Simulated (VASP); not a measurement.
# KCdF3 (P4mm) in VASP: single point with LDA

Aim: the single point of KCdF3 with LDA.

All numbers are computed with VASP 6.6.1; they aren't measurements. Logs are shortened: lines on timing, memory, paths and dates and some standing lists are left out, and cuts for length are marked.

### Step 1. The cell of the first run

It takes space group P4mm (No. 99, tetragonal). Conventional cell: a = 4.382 Å, b = 4.382 Å, c = 4.382 Å, α = 90.00°, β = 90.00°, γ = 90.00°. Within 3.9 Å of K (site symmetry 4mm) lie 12 F at 2.96 to 3.24 Å and 8 Cd at 3.80 Å. Within 2.6 Å of Cd (site symmetry 4mm) lie 6 F at 1.99 to 2.39 Å. F (site symmetry 4mm) has 2 Cd at 1.99 to 2.39 Å within 2.6 Å. F (site symmetry 2mm) has 2 Cd at 2.20 Å and 2 K at 2.96 Å and 8 F at 3.10 Å within 3.1 Å.

### Step 2. Single point, LDA

INCAR

```
  ALGO = Normal
  EDIFF = 1E-6
  ENCUT = 700
  GGA_COMPAT = F
  ISIF = 2
  ISMEAR = 0
  LASPH = T
  LCHARG = F
  LREAL = F
  LWAVE = F
  NBANDS = 33
  NELM = 120
  PREC = Accurate
  SIGMA = 0.05
```

KPOINTS

```
k-points
0
Gamma
  6 6 6
```

POSCAR

```
KCdF3
1.0
    4.3820890200      0.0000000000      0.0000000000
    0.0000000000      4.3820890200      0.0000000000
    0.0000000000      0.0000000000      4.3820890200
K Cd F
1 1 3
Direct
    0.0000000000      0.0000000000      0.0000000000
    0.5000000000      0.5000000000      0.5000000000
    0.0456403325      0.5000000000      0.5000000000
    0.5456403325      0.0000000000      0.5000000000
    0.5456403325      0.5000000000      0.0000000000
```

Potentials or basis: VASP PAW LDA potentials, release 64 (K_sv, Cd_sv_GW, F).

Launch:

```bash
$ cat potpaw_LDA.64/K_sv/POTCAR potpaw_LDA.64/Cd_sv_GW/POTCAR potpaw_LDA.64/F/POTCAR > POTCAR
$ mpirun -np 1 vasp_std > vasp.out
```

OUTCAR:

```text
EDIFF = 1E-6
   ENCUT = 700
   ISIF = 2
   ISMEAR = 0
   LASPH = T
   LREAL = F
   NELM = 120
   PREC = Accurate

 ion  position               nearest neighbor table
   1  0.000  0.000  0.000-
   2  0.500  0.500  0.500-   3 1.99   4 2.20   5 2.20   5 2.20   4 2.20
   3  0.046  0.500  0.500-   2 1.99
   4  0.546  0.000  0.500-   2 2.20   2 2.20
   5  0.546  0.500  0.000-   2 2.20   2 2.20

  LATTYP: Found a simple cubic cell.
 ALAT       =     4.3820890200

  Lattice vectors:

 A1 = (   4.3820890200,   0.0000000000,   0.0000000000)
 A2 = (   0.0000000000,   4.3820890200,   0.0000000000)
 A3 = (   0.0000000000,   0.0000000000,   4.3820890200)

Analysis of symmetry for initial positions (statically):
=====================================================================
 Subroutine PRICEL returns:
 Original cell was already a primitive cell.

 Routine SETGRP: Setting up the symmetry group for a
 simple cubic supercell.

 Subroutine GETGRP returns: Found  8 space group operations
 (whereof  8 operations were pure point group operations)
 out of a pool of 48 trial point group operations.

The static configuration has the point symmetry C_4v.

Analysis of symmetry for dynamics (positions and initial velocities):
=====================================================================
 Subroutine PRICEL returns:
 Original cell was already a primitive cell.

 Routine SETGRP: Setting up the symmetry group for a
 simple cubic supercell.

 Subroutine GETGRP returns: Found  8 space group operations
 (whereof  8 operations were pure point group operations)
 out of a pool of 48 trial point group operations.

The dynamic configuration has the point symmetry C_4v.

 Subroutine INISYM returns: Found  8 space group operations
 (whereof  8 operations are pure point group operations),
 and found     1 'primitive' translations

----------------------------------------------------------------------------------------

                                     Primitive cell

  volume of cell :      84.1480

  direct lattice vectors                    reciprocal lattice vectors
     4.382089020  0.000000000  0.000000000     0.228201663  0.000000000  0.000000000
     0.000000000  4.382089020  0.000000000     0.000000000  0.228201663  0.000000000
     0.000000000  0.000000000  4.382089020     0.000000000  0.000000000  0.228201663

  length of vectors
     4.382089020  4.382089020  4.382089020     0.228201663  0.228201663  0.228201663

  position of ions in fractional coordinates (direct lattice)
     0.000000000  0.000000000  0.000000000
     0.500000000  0.500000000  0.500000000
     0.045640332  0.500000000  0.500000000
     0.545640332  0.000000000  0.500000000
     0.545640332  0.500000000  0.000000000

  ion indices of the primitive-cell ions
   primitive index   ion index
                 1           1
                 2           2
                 3           3
                 4           4
                 5           5

----------------------------------------------------------------------------------------

 KPOINTS: k-points

Automatic generation of k-mesh.
 Grid dimensions read from file:
 generate k-points for:    6    6    6

 Generating k-lattice:

  Cartesian coordinates                     Fractional coordinates (reciprocal lattice)
     0.038033610  0.000000000  0.000000000     0.166666667  0.000000000  0.000000000
     0.000000000  0.038033610  0.000000000     0.000000000  0.166666667  0.000000000
     0.000000000  0.000000000  0.038033610     0.000000000  0.000000000  0.166666667

  Length of vectors
     0.038033610  0.038033610  0.038033610

  Shift w.r.t. Gamma in fractional coordinates (k-lattice)
     0.000000000  0.000000000  0.000000000

 Subroutine IBZKPT returns following result:
 ===========================================

 Found     40 irreducible k-points:

 Following reciprocal coordinates:
            Coordinates               Weight
  0.000000  0.000000  0.000000      1.000000
  0.166667  0.000000  0.000000      2.000000
  0.000000  0.166667  0.000000      4.000000
  0.333333  0.000000  0.000000      2.000000
  0.000000  0.333333  0.000000      4.000000
  0.500000  0.000000  0.000000      1.000000
[... 16 lines left out ...]
  0.166667  0.166667  0.166667      8.000000
  0.333333  0.166667  0.166667      8.000000
 [... further k-points ...]
   k-points           NKPTS =     40   k-points in BZ     NKDIM =     40   number of bands    NBANDS=     33
   number of dos      NEDOS =    301   number of ions     NIONS =      5
   total plane-waves  NPLWV =  64000
   dimension x,y,z NGX =    40 NGY =   40 NGZ =   40
   dimension x,y,z NGXF=    80 NGYF=   80 NGZF=   80
   ions per type =               1   1   3
   NGX,Y,Z   is equivalent  to a cutoff of  15.18, 15.18, 15.18 a.u.
   NGXF,Y,Z  is equivalent  to a cutoff of  30.35, 30.35, 30.35 a.u.
 SYSTEM =  unknown system
   PREC   = accura    normal or accurate (medium, high low for compatibility)
   ISTART =      0    job   : 0-new  1-cont  2-samecut
   ICHARG =      2    charge: 1-file 2-atom 10-const
   ISPIN  =      1    spin polarized calculation?
   LNONCOLLINEAR =      F non collinear calculations
   LSORBIT =      F    spin-orbit coupling
   LASPH  =      T    aspherical Exc in radial PAW
   ENCUT  =  700.0 eV  51.45 Ry    7.17 a.u.   9.45  9.45  9.45*2*pi/ulx,y,z
   NELM   =    120;   NELMIN=  2; NELMDL= -5     # of ELM steps
   EDIFF  = 0.1E-05   stopping-criterion for ELM
   LREAL  =      F    real-space projection
   EDIFFG = 0.1E-04   stopping-criterion for IOM
   NSW    =      0    number of steps for IOM
   IBRION =     -1    ionic relax: 0-MD 1-quasi-New 2-CG
   NFREE  =      0    steps in history (QN), initial steepest desc. (CG)
   ISIF   =      2    stress and relaxation
   ISYM   =      2    0-nonsym 1-usesym 2-fastsym
   POTIM  = 0.5000    time-step for ionic-motion
   TEBEG  =    0.0;   TEEND  =   0.0 temperature during run
   PSTRESS=    0.0 pullay stress
   NELECT =      50.0000    total number of electrons
   NUPDOWN=      -1.0000    fix difference up-down
   EMIN   =  10.00;   EMAX   =-10.00  energy-range for DOS
   EFERMI =   0.00;   METHOD = LEGACY
   ISMEAR =     0;   SIGMA  =   0.05  broadening in eV -4-tet -1-fermi 0-gaus
   EFERMI_NEDOS =   21; number of points for ismear=-14 and -15
   IALGO  =     38    algorithm
   IMIX   =      4    mixing-type and parameters
     AMIX     =   0.40;   BMIX     =  1.00
     AMIX_MAG =   1.60;   BMIX_MAG =  1.00
  volume/ion in A,a.u.               =      16.83       113.57
  Fermi-wavevector in a.u.,A,eV,Ry     =   1.376312  2.600853 25.772637  1.894235
  Thomas-Fermi vector in A             =   2.501568
   LORBIT       =      0    0 simple, 1 ext, 2 COOP (PROOUT), +10 PAW based schemes
   GGA     = CA    functional components
   LHFCALC =     F    Hartree Fock is set to
   AEXX    =    0.0000 exact exchange contribution
   IVDW    =     0    specifies the selected vdW correction
   LEPSILON=     F    determine dielectric tensor
   LRPA    =     F    only Hartree local field effects (RPA)
 non-spin polarized calculation
 Gauss-broadening in eV      SIGMA  =   0.05
  energy-cutoff  :      700.00
  volume of cell :       84.15
 maximum number of plane-waves:      3575
 NGX is ok and might be reduce to    40

 number of electron      50.0000022 magnetization

 Free energy of the ion-electron system (eV)
  ---------------------------------------------------
  ext. energy  EPLUGINS =         0.00000000
  ---------------------------------------------------
  free energy    TOTEN  =       -21.58885632 eV

  energy without entropy =      -21.58885632  energy(sigma->0) =      -21.58885632

 E-fermi :  -0.6426     XC(G=0):  -9.7737

 val. band max:       -0.9563802170   @ k =   0.5000   0.5000   0.5000
 cond. band min:       1.8868999393   @ k =   0.0000   0.0000   0.0000
 fundamental gap:      2.8432801563
 Fermi energy:        -0.6425655641

 k-point     1 :       0.0000    0.0000    0.0000
  band No.  band energies     occupation
      1     -99.3103      2.00000
      2     -60.7474      2.00000
      3     -60.7390      2.00000
      4     -60.7390      2.00000
      5     -28.1173      2.00000
      6     -21.6381      2.00000
[... 25 lines left out ...]
     32       9.2533      0.00000
     33      11.0585      0.00000

 k-point     2 :       0.1667    0.0000    0.0000
  band No.  band energies     occupation
      1     -99.3103      2.00000
      2     -60.7475      2.00000
      3     -60.7390      2.00000
      4     -60.7390      2.00000
      5     -28.1157      2.00000
      6     -21.6056      2.00000
[... 25 lines left out ...]
     32       9.2899      0.00000
     33      11.1490      0.00000

 k-point     3 :       0.0000    0.1667    0.0000
  band No.  band energies     occupation
      1     -99.3103      2.00000
      2     -60.7474      2.00000
      3     -60.7391      2.00000
      4     -60.7390      2.00000
      5     -28.1157      2.00000
      6     -21.6259      2.00000
[... 25 lines left out ...]
     32       9.2957      0.00000
     33      11.0213      0.00000

 k-point     4 :       0.3333    0.0000    0.0000
  band No.  band energies     occupation
      1     -99.3102      2.00000
      2     -60.7477      2.00000
      3     -60.7390      2.00000
      4     -60.7390      2.00000
      5     -28.1126      2.00000
      6     -21.5267      2.00000
[... 673 lines left out ...]
     32       9.8030      0.00000
     33      10.4180      0.00000

 k-point    23 :       0.1667    0.1667    0.1667
  band No.  band energies     occupation
      1     -99.3103      2.00000
      2     -60.7475      2.00000
      3     -60.7391      2.00000
      4     -60.7391      2.00000
      5     -28.1127      2.00000
      6     -21.5823      2.00000
[... 25 lines left out ...]
     32       9.2606      0.00000
     33      11.0419      0.00000

 k-point    24 :       0.3333    0.1667    0.1667
  band No.  band energies     occupation
      1     -99.3103      2.00000
      2     -60.7477      2.00000
      3     -60.7391      2.00000
      4     -60.7391      2.00000
      5     -28.1100      2.00000
      6     -21.5087      2.00000
[... 25 lines left out ...]
     32       9.3980      0.00000
     33      10.6785      0.00000

 [... further k-points ...]

------------------------ aborting loop because EDIFF is reached ----------------------------------------

  FORCE on cell =-STRESS in cart. coord.  units (eV):
  Direction    XX          YY          ZZ          XY          YZ          ZX
  --------------------------------------------------------------------------------------
  -------------------------------------------------------------------------------------
  Total        0.6544192     -2.0000262     -2.0000262      0.0000000     -0.0000000      0.0000000
  in kB       12.4601432    -38.0805035    -38.0805035      0.0000000     -0.0000000      0.0000000
  external PRESSURE =     -21.2336213 kB  Pullay stress =       0.0000000 kB

 VOLUME and BASIS-vectors are now :
 -----------------------------------------------------------------------------
  energy-cutoff  :      700.00
  volume of cell :       84.15
      direct lattice vectors                 reciprocal lattice vectors
     4.382089020  0.000000000  0.000000000     0.228201663  0.000000000  0.000000000
     0.000000000  4.382089020  0.000000000     0.000000000  0.228201663  0.000000000
     0.000000000  0.000000000  4.382089020     0.000000000  0.000000000  0.228201663

 POSITION                                       TOTAL-FORCE (eV/Angst)
 -----------------------------------------------------------------------------------
      0.00000      0.00000      0.00000        -0.144707     -0.000000      0.000000
      2.19104      2.19104      2.19104         2.192679     -0.000000      0.000000
      0.20000      2.19104      2.19104        -2.197991      0.000000     -0.000000
      2.39104      0.00000      2.19104         0.075010     -0.000000     -0.000000
      2.39104      2.19104      0.00000         0.075010      0.000000      0.000000
 -----------------------------------------------------------------------------------
    total drift:                                0.000951      0.000000      0.000001

  FREE ENERGIE OF THE ION-ELECTRON SYSTEM (eV)
  ---------------------------------------------------
  free  energy   TOTEN  =       -21.5888563247 eV

  energy  without entropy=      -21.5888563247  energy(sigma->0) =      -21.58885632
```

Run time: 2 min. Hardware: 1 thread of AMD EPYC 7R13 (Zen 3), shared host; peak memory 0.3 GiB.

What came out:

```yaml
Free_energy: -21.5889 eV
Pressure: -2.1 GPa
Largest_force: 2.198 eV/Å
Band_gap_on_the_k_mesh: 2.84 eV (least direct gap 4.44 eV)
```

Forces in eV/Å, atoms in the order of the input:
```
K   -0.145  0.000  0.000
Cd   2.193  0.000  0.000
F   -2.198  0.000  0.000
F    0.075  0.000  0.000
F    0.075  0.000  0.000
```

Levels at points of the mesh, in eV from the valence-band top:
| k point | band 22 | band 23 | band 24 | band 25 | band 26 | band 27 | band 28 | band 29 |
| --- | --- | --- | --- | --- | --- | --- | --- | --- |
| (0.00, 0.00, 0.00) | -1.77 | -1.74 | -1.74 | -1.60 | 2.84 | 8.03 | 8.04 | 8.27 |
| (0.50, 0.00, 0.00) | -1.83 | -1.65 | -1.65 | -1.55 | 5.38 | 6.66 | 8.79 | 9.84 |
| (0.00, 0.50, 0.00) | -1.77 | -1.66 | -1.62 | -1.61 | 5.39 | 6.63 | 8.76 | 9.59 |
| (0.50, 0.50, 0.00) | -1.70 | -1.67 | -1.49 | -0.01 | 6.73 | 8.26 | 8.38 | 8.69 |
| (0.00, 0.50, 0.50) | -1.69 | -1.69 | -1.40 | -0.07 | 6.76 | 8.34 | 8.34 | 8.54 |
| (0.50, 0.50, 0.50) | -1.48 | -1.39 | -0.07 | 0.00 | 7.50 | 7.50 | 7.58 | 8.61 |

Caveat: the cell differs from its parent crystal (all F atoms moved -0.200 Å, as atom 3 towards its neighbour atom 2 (Cd) at 2.191 Å); the stress differs along the axes, from -4 to 1 GPa; forces of over 1 eV/Å act on the atoms, so gaps and moduli don't describe the material at rest. A k mesh can miss the band edges.
